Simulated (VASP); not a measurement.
# LiTc12 (a cell with a defect) in VASP: single point with PBE

Aim: the single point of LiTc12 (a cell with a defect) with PBE.

Everything below comes from runs of VASP 6.6.1. Logs are shortened: lines on timing, memory, paths and dates and some standing lists are left out, and cuts for length are marked.

## Step 1: The cell of the first run

The cell holds a defect, 13 atoms: a = 5.480 Å, b = 8.220 Å, c = 4.395 Å, α = 90.00°, β = 90.00°, γ = 120.00°.

## Step 2: Single point, PBE

The input, INCAR:

```
  PREC = Accurate
  ENCUT = 650
  EDIFF = 1E-6
  ISMEAR = 0
  SIGMA = 0.05
  LREAL = False
  LASPH = True
  NELM = 120
  ALGO = Normal
  ISIF = 2
  LWAVE = False
  LCHARG = False
  GGA = PE
  NBANDS = 92
  GGA_COMPAT = False
```

The input, KPOINTS:

```
Automatic mesh
0
Gamma
  4 3 4
```

The input, POSCAR:

```
LiTc12
1.0
    5.4800000000      0.0000000000      0.0000000000
   -4.1100000000      7.1187290000      0.0000000000
    0.0000000000      0.0000000000      4.3949600000
Tc Li
12 1
Direct
    0.0186082509      0.0118457944      0.0000521051
    0.1466977099      0.2188161679      0.5000484646
    0.0199965652      0.3401581940      0.0000445965
    0.1979423832      0.5740562676      0.5000473269
    0.0013242756      0.6563053601      0.0000518776
    0.0361572400      0.8232663443      0.5000564283
    0.5030384822      0.0038062974      0.0000441415
    0.7538614608      0.2847143078      0.5000402734
    0.5031702136      0.3305512824      0.0000405009
    0.6244598441      0.5388046096      0.5000418661
    0.5104434218      0.6797917156      0.0000405009
    0.6471657206      0.9128927369      0.5000414111
    0.3746017880      0.0707615081      0.5000439139
```

Potentials or basis: VASP PAW PBE potentials, release 64 (Tc_pv, Li_sv).

On the command line:

```sh
> cat potpaw_PBE.64/Tc_pv/POTCAR potpaw_PBE.64/Li_sv/POTCAR > POTCAR
> mpirun -np 1 vasp_std > vasp.out
```

OUTCAR:

```text
PREC = Accurate
   ENCUT = 650
   EDIFF = 1E-6
   ISMEAR = 0
   LREAL = False
   LASPH = True
   NELM = 120
   ISIF = 2
   GGA = PE

 ion  position               nearest neighbor table
   1  0.019  0.012  0.000-   9 2.64   2 2.65   2 2.65   7 2.69   3 2.69   6 2.72   6 2.72  11 2.76
                             7 2.79  13 2.82  13 2.82  12 2.82  12 2.82   5 2.88
   2  0.147  0.219  0.500-  13 2.14   8 2.47  10 2.62  12 2.63   3 2.65   3 2.65   1 2.65   1 2.65
                             9 2.77   9 2.77   4 2.79   6 2.99   8 3.09
   3  0.020  0.340  0.000-   8 2.55   8 2.55   2 2.65   2 2.65   5 2.65   9 2.69   1 2.69  11 2.74
                             4 2.76   4 2.76   9 2.79   7 2.80
   4  0.198  0.574  0.500-   8 2.41  10 2.49   6 2.61  12 2.64  11 2.65  11 2.65   5 2.68   5 2.68
                             3 2.76   3 2.76   2 2.79  10 3.01
   5  0.001  0.656  0.000-   6 2.55   6 2.55   3 2.65   4 2.68   4 2.68  11 2.70   9 2.70  11 2.79
                             7 2.80  10 2.83  10 2.83   1 2.88
   6  0.036  0.823  0.500-  13 1.95  10 2.30   5 2.55   5 2.55  12 2.58   4 2.61   1 2.72   1 2.72
                             2 2.99  12 3.05   7 3.13   7 3.13  11 3.33  11 3.33
   7  0.503  0.004  0.000-  13 2.45  13 2.45  12 2.57  12 2.57  11 2.68   9 2.69   1 2.69   1 2.79
                             3 2.80   5 2.80   8 2.98   8 2.98   6 3.13   6 3.13
   8  0.754  0.285  0.500-  13 1.94   4 2.41   2 2.47  10 2.52   3 2.55   3 2.55   9 2.72   9 2.72
                            12 2.81   7 2.98   7 2.98   2 3.09
   9  0.503  0.331  0.000-   1 2.64  10 2.66  10 2.66   7 2.69   3 2.69   5 2.70   8 2.72   8 2.72
                             2 2.77   2 2.77   3 2.79  11 2.85  13 2.89  13 2.90
  10  0.624  0.539  0.500-   6 2.30   4 2.49   8 2.52   2 2.62   9 2.66   9 2.66  11 2.70  11 2.70
                             5 2.83   5 2.83   4 3.01  12 3.01
  11  0.510  0.680  0.000-   4 2.65   4 2.65   7 2.68   5 2.70  10 2.70  10 2.70   3 2.74   1 2.76
                            12 2.76  12 2.76   5 2.79   9 2.85   6 3.33   6 3.33
  12  0.647  0.913  0.500-  13 2.42   7 2.57   7 2.57   6 2.58   2 2.63   4 2.64  11 2.76  11 2.76
                             8 2.81   1 2.82   1 2.82  10 3.01   6 3.05
  13  0.375  0.071  0.500-   8 1.94   6 1.95   2 2.14  12 2.42   7 2.45   7 2.45   1 2.82   1 2.82
                             9 2.89   9 2.90

  LATTYP: Found a simple monoclinic cell.
 ALAT       =     5.4800000000
 B/A-ratio  =     0.8020000000
 C/A-ratio  =     1.3228756879
 COS(beta)  =    -0.1889822319

  Lattice vectors:

 A1 = (   5.4800000000,   0.0000000000,   0.0000000000)
 A2 = (   0.0000000000,   0.0000000000,   4.3949600000)
 A3 = (  -1.3700000000,  -7.1187290000,   0.0000000000)

Analysis of symmetry for initial positions (statically):
=====================================================================
 Subroutine PRICEL returns:
 Original cell was already a primitive cell.

 Routine SETGRP: Setting up the symmetry group for a
 simple monoclinic supercell.

 Subroutine GETGRP returns: Found  1 space group operations
 (whereof  1 operations were pure point group operations)
 out of a pool of  4 trial point group operations.

The static configuration has the point symmetry C_1 .

Analysis of symmetry for dynamics (positions and initial velocities):
=====================================================================
 Subroutine PRICEL returns:
 Original cell was already a primitive cell.

 Routine SETGRP: Setting up the symmetry group for a
 simple monoclinic supercell.

 Subroutine GETGRP returns: Found  1 space group operations
 (whereof  1 operations were pure point group operations)
 out of a pool of  4 trial point group operations.

The dynamic configuration has the point symmetry C_1 .

 Subroutine INISYM returns: Found  1 space group operations
 (whereof  1 operations are pure point group operations),
 and found     1 'primitive' translations

----------------------------------------------------------------------------------------

                                     Primitive cell

  volume of cell :     171.4502

  direct lattice vectors                    reciprocal lattice vectors
     5.480000000  0.000000000  0.000000000     0.182481752  0.105355886  0.000000000
    -4.110000000  7.118729000  0.000000000     0.000000000  0.140474514  0.000000000
     0.000000000  0.000000000  4.394960000     0.000000000  0.000000000  0.227533356

  length of vectors
     5.480000000  8.220000157  4.394960000     0.210711776  0.140474514  0.227533356

  position of ions in fractional coordinates (direct lattice)
     0.018608251  0.011845794  0.000052105
[... 51 lines left out ...]
 ===========================================

 Found     26 irreducible k-points:

 Following reciprocal coordinates:
            Coordinates               Weight
  0.000000  0.000000  0.000000      1.000000
  0.250000  0.000000  0.000000      2.000000
  0.500000  0.000000  0.000000      1.000000
  0.000000  0.333333  0.000000      2.000000
  0.250000  0.333333  0.000000      2.000000
  0.500000  0.333333  0.000000      2.000000
[... 16 lines left out ...]
  0.000000  0.333333  0.500000      2.000000
  0.250000  0.333333  0.500000      2.000000
 [... further k-points ...]
   k-points           NKPTS =     26   k-points in BZ     NKDIM =     26   number of bands    NBANDS=     92
   number of dos      NEDOS =    301   number of ions     NIONS =     13
   total plane-waves  NPLWV = 134400
   dimension x,y,z NGX =    48 NGY =   70 NGZ =   40
   dimension x,y,z NGXF=    96 NGYF=  140 NGZF=   80
   ions per type =              12   1
   NGX,Y,Z   is equivalent  to a cutoff of  14.56, 14.16, 15.13 a.u.
   NGXF,Y,Z  is equivalent  to a cutoff of  29.12, 28.31, 30.26 a.u.
 SYSTEM =  unknown system
   PREC   = accura    normal or accurate (medium, high low for compatibility)
   ISTART =      0    job   : 0-new  1-cont  2-samecut
   ICHARG =      2    charge: 1-file 2-atom 10-const
   ISPIN  =      1    spin polarized calculation?
   LNONCOLLINEAR =      F non collinear calculations
   LSORBIT =      F    spin-orbit coupling
   LASPH  =      T    aspherical Exc in radial PAW
   ENCUT  =  650.0 eV  47.77 Ry    6.91 a.u.  11.39 17.09  9.14*2*pi/ulx,y,z
   NELM   =    120;   NELMIN=  2; NELMDL= -5     # of ELM steps
   EDIFF  = 0.1E-05   stopping-criterion for ELM
   LREAL  =      F    real-space projection
   EDIFFG = 0.1E-04   stopping-criterion for IOM
   NSW    =      0    number of steps for IOM
   IBRION =     -1    ionic relax: 0-MD 1-quasi-New 2-CG
   NFREE  =      0    steps in history (QN), initial steepest desc. (CG)
   ISIF   =      2    stress and relaxation
   ISYM   =      2    0-nonsym 1-usesym 2-fastsym
   POTIM  = 0.5000    time-step for ionic-motion
   TEBEG  =    0.0;   TEEND  =   0.0 temperature during run
   PSTRESS=    0.0 pullay stress
   NELECT =     159.0000    total number of electrons
   NUPDOWN=      -1.0000    fix difference up-down
   EMIN   =  10.00;   EMAX   =-10.00  energy-range for DOS
   EFERMI =   0.00;   METHOD = LEGACY
   ISMEAR =     0;   SIGMA  =   0.05  broadening in eV -4-tet -1-fermi 0-gaus
   EFERMI_NEDOS =   21; number of points for ismear=-14 and -15
   IALGO  =     38    algorithm
   IMIX   =      4    mixing-type and parameters
     AMIX     =   0.40;   BMIX     =  1.00
     AMIX_MAG =   1.60;   BMIX_MAG =  1.00
  volume/ion in A,a.u.               =      13.19        89.00
  Fermi-wavevector in a.u.,A,eV,Ry     =   1.596472  3.016894 34.677466  2.548722
  Thomas-Fermi vector in A             =   2.694229
   LORBIT       =      0    0 simple, 1 ext, 2 COOP (PROOUT), +10 PAW based schemes
   GGA     = PE    functional components
   LHFCALC =     F    Hartree Fock is set to
   AEXX    =    0.0000 exact exchange contribution
   IVDW    =     0    specifies the selected vdW correction
   LEPSILON=     F    determine dielectric tensor
   LRPA    =     F    only Hartree local field effects (RPA)
 non-spin polarized calculation
 Gauss-broadening in eV      SIGMA  =   0.05
  energy-cutoff  :      650.00
  volume of cell :      171.45
 maximum number of plane-waves:      6470
 NGX is ok and might be reduce to    48

 number of electron     158.9999996 magnetization

 Free energy of the ion-electron system (eV)
  ---------------------------------------------------
  ext. energy  EPLUGINS =         0.00000000
  ---------------------------------------------------
  free energy    TOTEN  =      -120.90423996 eV

  energy without entropy =     -120.89382677  energy(sigma->0) =     -120.89903336

 E-fermi :  13.2609     XC(G=0): -13.8856

 val. band max:       13.2463275109   @ k =   0.2500   0.3333   0.5000
 cond. band min:      13.2866476521   @ k =  -0.2500   0.3333   0.0000
 fundamental gap:      0.0403201412
 Fermi energy:        13.2609339472

 k-point     1 :       0.0000    0.0000    0.0000
  band No.  band energies     occupation
      1     -32.6592      2.00000
      2     -26.8058      2.00000
      3     -26.5400      2.00000
      4     -26.5070      2.00000
      5     -26.4478      2.00000
      6     -26.2423      2.00000
[... 2245 lines left out ...]
     90      15.1363      0.00000
     91      15.2842      0.00000

 [... further k-points ...]

 [bands above 91 left out]

------------------------ aborting loop because EDIFF is reached ----------------------------------------

  FORCE on cell =-STRESS in cart. coord.  units (eV):
  Direction    XX          YY          ZZ          XY          YZ          ZX
  --------------------------------------------------------------------------------------
  -------------------------------------------------------------------------------------
  Total       29.3983895     33.6676694     13.1341643      4.1534697      0.0002311      0.0002145
  in kB      274.7237317    314.6195396    122.7368807     38.8135784      0.0021592      0.0020049
  external PRESSURE =     237.3600507 kB  Pullay stress =       0.0000000 kB

 VOLUME and BASIS-vectors are now :
 -----------------------------------------------------------------------------
  energy-cutoff  :      650.00
  volume of cell :      171.45
      direct lattice vectors                 reciprocal lattice vectors
     5.480000000  0.000000000  0.000000000     0.182481752  0.105355886  0.000000000
    -4.110000000  7.118729000  0.000000000     0.000000000  0.140474514  0.000000000
     0.000000000  0.000000000  4.394960000     0.000000000  0.000000000  0.227533356

 POSITION                                       TOTAL-FORCE (eV/Angst)
 -----------------------------------------------------------------------------------
      0.05329      0.08433      0.00023        -0.022992      0.010715     -0.000031
     -0.09543      1.55769      2.19769        -0.019028      0.024615      0.000020
     -1.28847      2.42149      0.00020        -0.022176      0.008411     -0.000022
     -1.27465      4.08655      2.19769         0.020287      0.013439      0.000017
     -2.69016      4.67206      0.00023         0.008058     -0.009266      0.000007
     -3.18548      5.86061      2.19773        -0.070377     -0.077149      0.000031
      2.74101      0.02710      0.00019         0.011010     -0.005183     -0.000044
      2.96099      2.02680      2.19766         0.048757      0.040820      0.000051
      1.39881      2.35311      0.00018         0.010084      0.003398      0.000003
      1.20755      3.83560      2.19766         0.013524      0.000476     -0.000024
      0.00329      4.83925      0.00018        -0.004064     -0.000661      0.000003
     -0.20552      6.49864      2.19766         0.028628     -0.017080      0.000049
      1.76199      0.50373      2.19767        -0.001712      0.007464     -0.000059
 -----------------------------------------------------------------------------------
    total drift:                                0.000004     -0.000028      0.000026

  FREE ENERGIE OF THE ION-ELECTRON SYSTEM (eV)
  ---------------------------------------------------
  free  energy   TOTEN  =      -120.9042399617 eV

  energy  without entropy=     -120.8938267662  energy(sigma->0) =     -120.89903336
```

It took 31 min on 1 thread of AMD EPYC 9755, shared host; peak memory 0.54 GiB.

What came out:

* Free energy: -120.9042 eV
* Pressure: 23.7 GPa
* Largest force: 0.104 eV/Å
* Band gap on the k mesh: zero (an odd number of electrons rules out a gap without spin polarisation)

Forces in eV/Å, atoms in the order of the input:
```
Tc  -0.023  0.011  0.000
Tc  -0.019  0.025  0.000
Tc  -0.022  0.008  0.000
Tc   0.020  0.013  0.000
Tc   0.008 -0.009  0.000
Tc  -0.070 -0.077  0.000
Tc   0.011 -0.005  0.000
Tc   0.049  0.041  0.000
Tc   0.010  0.003  0.000
Tc   0.014  0.000  0.000
Tc  -0.004 -0.001  0.000
Tc   0.029 -0.017  0.000
Li  -0.002  0.007  0.000
```

Stress tensor (GPa, compression positive):
```
27.47  3.88  0.00
 3.88 31.46  0.00
 0.00  0.00 12.27
```

The gap in the log of VASP goes by the Fermi energy; the results here count the filled bands.